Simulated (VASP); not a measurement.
# BeB2N (C2/m) in VASP: a series of runs, part 3 of 3

VASP 6.6.1.

### 4 Relaxation of cell and atoms, PBE

Input file INCAR:

```
  PREC = Accurate
  ENCUT = 600
  EDIFF = 1E-7
  ISMEAR = 0
  SIGMA = 0.1
  LREAL = False
  LASPH = True
  NELM = 60
  ALGO = Normal
  ISIF = 3
  LWAVE = False
  LCHARG = False
  GGA = PE
  IBRION = 2
  NSW = 90
  EDIFFG = -0.04
```

Input file KPOINTS:

```
Automatic mesh
0
Gamma
  6 6 6
```

Input file POSCAR:

```
BeB2N
1.0
    3.5758383309     -1.5512126663      0.0000000000
    3.5758383309      1.5512126663      0.0000000000
   -0.1528594458      0.0000000000      2.6947758980
Be B N
1 2 1
Direct
    0.0000000000      0.0000000000      0.0000000000
    0.0000000000      0.5000000000      0.5000000000
    0.5000000000      0.0000000000      0.5000000000
    0.5000000000      0.5000000000      0.5000000000
```

Potentials or basis: VASP PAW PBE potentials, release 64 (Be, B, N).

On the command line:

```sh
> cat potpaw_PBE.64/Be/POTCAR potpaw_PBE.64/B/POTCAR potpaw_PBE.64/N/POTCAR > POTCAR
> mpirun -np 1 vasp_std > vasp.out
```

OUTCAR:

```text
PREC = Accurate
   ENCUT = 600
   EDIFF = 1E-7
   ISMEAR = 0
   LREAL = False
   LASPH = True
   NELM = 60
   ISIF = 3
   GGA = PE
   IBRION = 2
   NSW = 90
   EDIFFG = -0.04

 ion  position               nearest neighbor table
   1  0.000  0.000  0.000-   4 2.06   4 2.06   4 2.06   4 2.06
   2  0.000  0.500  0.500-   3 1.55   3 1.55   4 1.95   4 1.95
   3  0.500  0.000  0.500-   2 1.55   2 1.55   4 1.95   4 1.95
   4  0.500  0.500  0.500-   2 1.95   3 1.95   3 1.95   2 1.95   1 2.06   1 2.06   1 2.06   1 2.06

  LATTYP: Found a base centered monoclinic cell.
 ALAT       =     7.1516766618
 B/A-ratio  =     0.4338039147
 C/A-ratio  =     0.3774090987
 COS(beta)  =    -0.0566333228

  Lattice vectors:

 A1 = (   3.5758383309,  -1.5512126663,   0.0000000000)
[... 381 lines left out ...]

 E-fermi :   7.0437     XC(G=0): -11.6466

 val. band max:        6.8388351797   @ k =   0.5000   0.0000   0.3333
 cond. band min:       7.0607663349   @ k =  -0.1667   0.5000   0.3333
 fundamental gap:      0.2219311553
 Fermi energy:         7.0436760543

 k-point     1 :       0.0000    0.0000    0.0000
  band No.  band energies     occupation
      1     -10.8106      2.00000
      2      -1.5717      2.00000
      3      -1.0675      2.00000
      4       1.4782      2.00000
      5       2.3712      2.00000
      6       4.7020      2.00000
      7      10.3825      0.00000
      8      10.4325      0.00000
      9      10.9431      0.00000
     10      13.7539      0.00000
[... 287 lines left out ...]
 k-point    24 :      -0.1667    0.1667    0.1667
  band No.  band energies     occupation
      1      -9.6360      2.00000
      2      -2.3443      2.00000
      3      -1.8783      2.00000
      4       1.1621      2.00000
      5       2.2162      2.00000
      6       3.8417      2.00000
      7       9.1164      0.00000
      8      11.1786      0.00000
      9      13.2155      0.00000
     10      13.6875      0.00000

 [... further k-points ...]
[... 5 lines left out ...]
  --------------------------------------------------------------------------------------
  -------------------------------------------------------------------------------------
  Total        0.0586467      0.0882361      0.1353298      0.0000000      0.0000000      0.1190704
  in kB        3.2076954      4.8260971      7.4018993      0.0000000      0.0000000      6.5125864
  external PRESSURE =       5.1452306 kB  Pullay stress =       0.0000000 kB
[... 19 lines left out ...]
  FREE ENERGIE OF THE ION-ELECTRON SYSTEM (eV)
  ---------------------------------------------------
  free  energy   TOTEN  =       -22.5659596817 eV

  energy  without entropy=      -22.5644121775  energy(sigma->0) =      -22.56518593

 reached required accuracy - stopping structural energy minimisation
```

OSZICAR:

```text
N       E                     dE             d eps       ncg     rms          rms(c)
DAV:   1     0.380152251345E+02    0.38015E+02   -0.70979E+03  1360   0.129E+03
DAV:   2    -0.213743119865E+02   -0.59390E+02   -0.56004E+02  2018   0.233E+02
DAV:   3    -0.236803864539E+02   -0.23061E+01   -0.22826E+01  1862   0.472E+01
[... 51 lines left out ...]
DAV:   2    -0.225660732148E+02    0.34296E-03   -0.16261E-03  1728   0.392E-01    0.914E-02
DAV:   3    -0.225659725130E+02    0.10070E-03   -0.18489E-04  1820   0.124E-01    0.350E-02
DAV:   4    -0.225659602950E+02    0.12218E-04   -0.32456E-05  1804   0.508E-02    0.653E-03
DAV:   5    -0.225659597002E+02    0.59472E-06   -0.43119E-06  1666   0.180E-02    0.214E-03
DAV:   6    -0.225659596817E+02    0.18532E-07   -0.41986E-07  1434   0.660E-03
   6 F= -.22565960E+02 E0= -.22565186E+02  d E =-.149348E-02
```

Run time: 3.2 min. Hardware: 1 thread of AMD EPYC 7R13, shared host; peak memory 0.15 GiB.

What came out:

* Free energy: -22.5660 eV
* Relaxed volume: 7.32 Å³/atom
* Relaxed cell: a = 3.874 Å, b = 3.874 Å, c = 2.657 Å, α = 91.40°, β = 91.40°, γ = 47.31°
* Space group after relaxing (to 0.05 Å): C2/m (No. 12)
* Energy gained by relaxing: 4.1 meV/atom
* Ionic steps: 6
* Pressure after relaxing: 0.5 GPa

The path:
| step | energy change (eV) | largest force (eV/Å) | pressure (GPa) | volume (Å³) |
| --- | --- | --- | --- | --- |
| 1 | 0.0000 | 0.0000 | -1.46 | 29.90 |
| 2 | -0.0114 | 0.0000 | -1.45 | 29.60 |
| 3 | -0.0117 | 0.0000 | -1.42 | 29.54 |
| 4 | -0.0145 | 0.0000 | 1.57 | 29.13 |
| 5 | -0.0148 | 0.0000 | 0.89 | 29.22 |
| 6 | -0.0163 | 0.0000 | 0.51 | 29.29 |

Final structure:
```cif
data_structure
_symmetry_space_group_name_H-M 'P 1'
_symmetry_Int_Tables_number 1
_cell_length_a 3.8739
_cell_length_b 3.8739
_cell_length_c 2.6566
_cell_angle_alpha 91.402
_cell_angle_beta 91.402
_cell_angle_gamma 47.308
_cell_volume 29.29
loop_
_atom_site_label
_atom_site_type_symbol
_atom_site_fract_x
_atom_site_fract_y
_atom_site_fract_z
_atom_site_occupancy
Be1 Be 0.00000 0.00000 0.00000 1
B1 B 0.00000 0.50000 0.50000 1
B2 B 0.50000 0.00000 0.50000 1
N1 N 0.50000 0.50000 0.50000 1
```

Levels at points of the mesh, in eV from the Fermi level:
| k point | band 3 | band 4 | band 5 | band 6 | band 7 | band 8 | band 9 | band 10 |
| --- | --- | --- | --- | --- | --- | --- | --- | --- |
| (0.00, 0.00, 0.00) | -8.11 | -5.57 | -4.67 | -2.34 | 3.34 | 3.39 | 3.90 | 6.71 |
| (0.50, 0.00, 0.00) | -8.50 | -7.89 | -0.79 | -0.71 | 1.47 | 4.18 | 5.63 | 6.62 |
| (0.50, 0.50, 0.00) | -5.99 | -4.84 | -1.27 | 0.30 | 0.96 | 1.45 | 6.92 | 7.08 |
| (0.00, 0.00, 0.50) | -7.36 | -5.55 | -3.99 | -3.03 | -1.71 | 2.78 | 3.96 | 5.91 |
| (0.50, 0.00, 0.50) | -6.91 | -6.81 | -5.89 | -3.62 | -1.86 | 0.27 | 3.79 | 4.38 |
| (0.50, 0.50, 0.50) | -7.02 | -6.48 | -4.91 | -2.95 | 1.75 | 2.22 | 3.49 | 6.22 |

Caveat: the k points lie up to 0.39 Å⁻¹ apart in the final cell.

### 5 Relaxation of cell and atoms, PBE

This run uses another cell than the first one, of 7.89 Å³/atom, 1.056 times its volume.

Input file INCAR:

```
PREC     = Accurate       # precision mode
ENCUT    = 600            # plane-wave cutoff, eV
EDIFF    = 1E-6           # SCF threshold, eV
ISMEAR   = 0              # smearing method
SIGMA    = 0.1            # smearing width, eV
LREAL    = F              # projectors in reciprocal space
LASPH    = T              # aspherical terms in the spheres
NELM     = 80             # most SCF steps
ALGO     = Normal         # electronic algorithm
ISIF     = 3              # what is computed and relaxed
LWAVE    = F              # write WAVECAR
LCHARG   = F              # write CHGCAR
GGA      = PE             # functional
IBRION   = 2              # ionic algorithm
NSW      = 90             # ionic steps
EDIFFG   = -0.04          # ionic threshold
```

Input file KPOINTS:

```
regular mesh
0
Gamma
  8 8 4
```

Input file POSCAR:

```
BeB2N
1.0
    1.8999719500     -1.5224041700      0.0000000000
    1.8999719500      1.5224041700      0.0000000000
   -1.1428017700      0.0000000000      5.4551644100
Be B N
1 2 1
Direct
    0.0000000000      0.0000000000      0.0000000000
    0.0000000000      0.5000000000      0.5000000000
    0.5000000000      0.0000000000      0.5000000000
    0.5000000000      0.5000000000      0.5000000000
```

On the command line:

```sh
> cat potpaw_PBE.64/Be/POTCAR potpaw_PBE.64/B/POTCAR potpaw_PBE.64/N/POTCAR > POTCAR
> mpirun -np 1 vasp_std > vasp.out
```

Run time: 22 min. Hardware: 1 thread of AMD EPYC 7R13, shared host; peak memory 0.16 GiB.

The run converged. Its results:

| Item | Value |
| --- | --- |
| Free energy | -22.0118 eV |
| Relaxed volume | 6.82 Å³/atom |
| Relaxed cell | a = 3.350 Å, b = 3.350 Å, c = 2.754 Å, α = 90.75°, β = 90.75°, γ = 61.99° |
| Space group after relaxing (to 0.05 Å) | C2/m (No. 12) |
| Energy gained by relaxing | 2524.6 meV/atom |
| Ionic steps | 58 |
| Pressure after relaxing | -0.1 GPa |

Stress tensor (GPa, compression positive):
```
-0.05  0.00  0.20
 0.00 -0.11  0.00
 0.20  0.00 -0.20
```

The path:
| step | energy change (eV) | largest force (eV/Å) | pressure (GPa) | volume (Å³) |
| --- | --- | --- | --- | --- |
| 1 | 0.0000 | 0.0000 | 141.56 | 31.56 |
| 3 | -7.2020 | 0.0000 | -6.27 | 48.50 |
| 5 | -7.2162 | 0.0000 | -3.42 | 47.50 |
| 7 | -8.2774 | 0.0000 | 0.15 | 43.44 |
| 9 | -8.2928 | 0.0000 | -0.76 | 43.85 |
| 11 | -8.5863 | 0.0000 | -7.77 | 41.06 |
| 13 | -8.8544 | 0.0000 | -10.55 | 39.37 |
| 15 | -9.1694 | 0.0000 | -8.95 | 36.27 |
| 17 | -9.2001 | 0.0000 | -6.56 | 35.69 |
| 19 | -9.2259 | 0.0000 | -3.70 | 35.10 |
| 21 | -9.2448 | 0.0000 | 0.26 | 34.52 |
| 23 | -9.2512 | 0.0000 | -0.17 | 34.55 |
| 25 | -9.2703 | 0.0000 | -1.90 | 34.65 |
| 27 | -9.2784 | 0.0000 | -2.98 | 34.67 |
| 29 | -9.2820 | 0.0000 | -3.15 | 34.66 |
| 31 | -9.2988 | 0.0000 | -3.93 | 34.58 |
| 33 | -9.3566 | 0.0000 | -7.08 | 34.11 |
| 35 | -9.3792 | 0.0000 | -8.07 | 33.88 |
| 37 | -9.4611 | 0.0000 | -9.74 | 33.08 |
| 39 | -9.4531 | 0.0000 | -7.65 | 27.90 |
| 41 | -9.6688 | 0.0000 | -12.01 | 29.74 |
| 43 | -9.7266 | 0.0000 | -9.39 | 29.77 |
| 45 | -9.8921 | 0.0000 | 0.97 | 27.49 |
| 47 | -10.0433 | 0.0000 | -5.91 | 28.43 |
| 49 | -10.0528 | 0.0000 | -6.12 | 28.55 |
| 51 | -10.0769 | 0.0000 | 0.94 | 27.68 |
| 53 | -10.0934 | 0.0000 | 1.19 | 26.99 |
| 55 | -10.0971 | 0.0000 | 0.95 | 27.18 |
| 57 | -10.0980 | 0.0000 | -0.47 | 27.33 |
| 58 | -10.0984 | 0.0000 | -0.12 | 27.28 |

Final structure:
```xyz
4
Lattice="2.7273 -1.7253 0.8990 2.7273 1.7253 0.8990 -0.9017 0.0000 2.6017" Properties=species:S:1:pos:R:3 pbc="T T T"
Be    0.0000    0.0000    0.0000
B     0.9128    0.8626    1.7504
B     0.9128   -0.8626    1.7504
N     2.2764    0.0000    2.1999
```

Levels at points of the mesh, in eV from the Fermi level:
| k point | band 4 | band 5 | band 6 | band 7 | band 8 | band 9 |
| --- | --- | --- | --- | --- | --- | --- |
| (0.00, 0.00, 0.00) | -6.25 | -5.05 | -4.75 | 0.85 | 3.97 | 4.21 |
| (0.50, 0.00, 0.00) | -7.47 | -3.04 | 0.80 | 1.69 | 3.29 | 5.35 |
| (0.50, 0.50, 0.00) | -7.87 | -2.59 | 0.05 | 0.67 | 5.06 | 5.32 |
| (0.00, 0.00, 0.50) | -6.47 | -4.07 | -3.12 | 0.15 | 3.04 | 4.09 |
| (0.50, 0.00, 0.50) | -8.37 | -5.08 | -4.80 | -1.25 | 1.71 | 5.58 |
| (0.50, 0.50, 0.50) | -6.94 | -6.73 | -6.47 | -0.48 | 3.31 | 3.64 |

### 6 Single point, PBE, collinear spin, ferromagnetic start

This run uses another cell than the first one, of 7.89 Å³/atom, 1.056 times its volume.

Input file INCAR:

```
ALGO = Normal ; EDIFF = 1E-6
ENCUT = 520 ; GGA = PE
ISIF = 2 ; ISMEAR = 0
ISPIN = 2 ; LASPH = T
LCHARG = F ; LORBIT = 11
LREAL = F ; LWAVE = F
MAGMOM = 0 0 0 1 ; NBANDS = 18
NELM = 150 ; PREC = Accurate
SIGMA = 0.1
```

Input file KPOINTS:

```
k-points
0
Gamma
  8 8 4
```

POSCAR is that of step 5.

Potentials or basis: VASP PAW PBE potentials, release 64 (Be, B, N).

On the command line:

```sh
> cat potpaw_PBE.64/Be/POTCAR potpaw_PBE.64/B/POTCAR potpaw_PBE.64/N/POTCAR > POTCAR
> mpirun -np 1 vasp_std > vasp.out
```

Run time: 92 s. Hardware: 1 thread of AMD EPYC 7R13, shared host; peak memory 0.16 GiB.

Results (log left out):

* Free energy: -11.9034 eV
* Pressure: 141.5 GPa
* Net moment: 0.00 μB per cell
* Valence electrons inside the program's atomic spheres: Be 0.81; B 3.00; N 4.67

Stress tensor (GPa, compression positive):
```
228.82   0.00   3.29
  0.00 194.82   0.00
  3.29   0.00   0.97
```

Levels at points of the mesh, in eV from the Fermi level:
Spin up:
| k point | band 3 | band 4 | band 5 | band 6 | band 7 | band 8 | band 9 | band 10 |
| --- | --- | --- | --- | --- | --- | --- | --- | --- |
| (0.00, 0.00, 0.00) | -14.37 | -14.01 | -6.34 | 0.11 | 0.43 | 2.31 | 8.50 | 8.54 |
| (0.50, 0.00, 0.00) | -14.90 | -10.64 | -3.74 | -1.77 | -0.48 | 0.21 | 3.63 | 5.43 |
| (0.50, 0.50, 0.00) | -12.96 | -11.22 | -7.75 | -3.07 | 0.42 | 2.96 | 4.58 | 5.13 |
| (0.00, 0.00, 0.50) | -14.37 | -14.09 | -5.25 | -2.67 | 2.00 | 2.30 | 6.55 | 9.03 |
| (0.50, 0.00, 0.50) | -14.90 | -10.68 | -3.78 | -1.48 | -0.79 | 1.88 | 2.29 | 4.74 |
| (0.50, 0.50, 0.50) | -12.96 | -11.22 | -7.74 | -3.17 | 0.72 | 2.35 | 4.19 | 5.84 |
Spin down:
| k point | band 4 | band 5 | band 6 | band 7 | band 8 | band 9 |
| --- | --- | --- | --- | --- | --- | --- |
| (0.00, 0.00, 0.00) | -14.01 | -6.34 | 0.11 | 0.43 | 2.31 | 8.50 |
| (0.50, 0.00, 0.00) | -10.64 | -3.74 | -1.77 | -0.48 | 0.21 | 3.63 |
| (0.50, 0.50, 0.00) | -11.22 | -7.75 | -3.07 | 0.42 | 2.96 | 4.58 |
| (0.00, 0.00, 0.50) | -14.09 | -5.25 | -2.67 | 2.00 | 2.30 | 6.55 |
| (0.50, 0.00, 0.50) | -10.68 | -3.78 | -1.48 | -0.79 | 1.88 | 2.29 |
| (0.50, 0.50, 0.50) | -11.22 | -7.74 | -3.17 | 0.72 | 2.35 | 4.19 |

### 7 Summary

| task | spin | cell | k mesh | cutoff (eV) | gap on the mesh (eV) | pressure (GPa) |
| --- | --- | --- | --- | --- | --- | --- |
| single point | off | a = 3.898, b = 3.898, c = 2.699 Å, angles 93.0, 93.0, 46.9°, 4 atoms | 8 × 8 × 4 | 520 | none | 0.0 |
| single point | off | a = 2.435, b = 2.435, c = 5.574 Å, angles 99.2, 99.2, 77.4°, 4 atoms | 8 × 8 × 4 | 520 | none | 141.5 |
| relaxation of cell and atoms | off | relaxed from a = 3.898, b = 3.898, c = 2.699 Å, angles 93.0, 93.0, 46.9°, 4 atoms | 6 × 6 × 6 | 600 | none | 0.5 |
| relaxation of cell and atoms | off | relaxed from a = 2.435, b = 2.435, c = 5.574 Å, angles 99.2, 99.2, 77.4°, 4 atoms | 8 × 8 × 4 | 600 | none | -0.1 |
| single point | collinear, ferromagnetic start | a = 2.435, b = 2.435, c = 5.574 Å, angles 99.2, 99.2, 77.4°, 4 atoms | 8 × 8 × 4 | 520 | none | 141.5 |

Alike in all rows: level PBE; potentials or basis VASP PAW PBE potentials, release 64 (Be, B, N); smearing gaussian 0.1 eV.

Caveats: some runs use coarse meshes.

Total energies depend on the potentials used, so only differences within one code and one set of settings carry meaning.
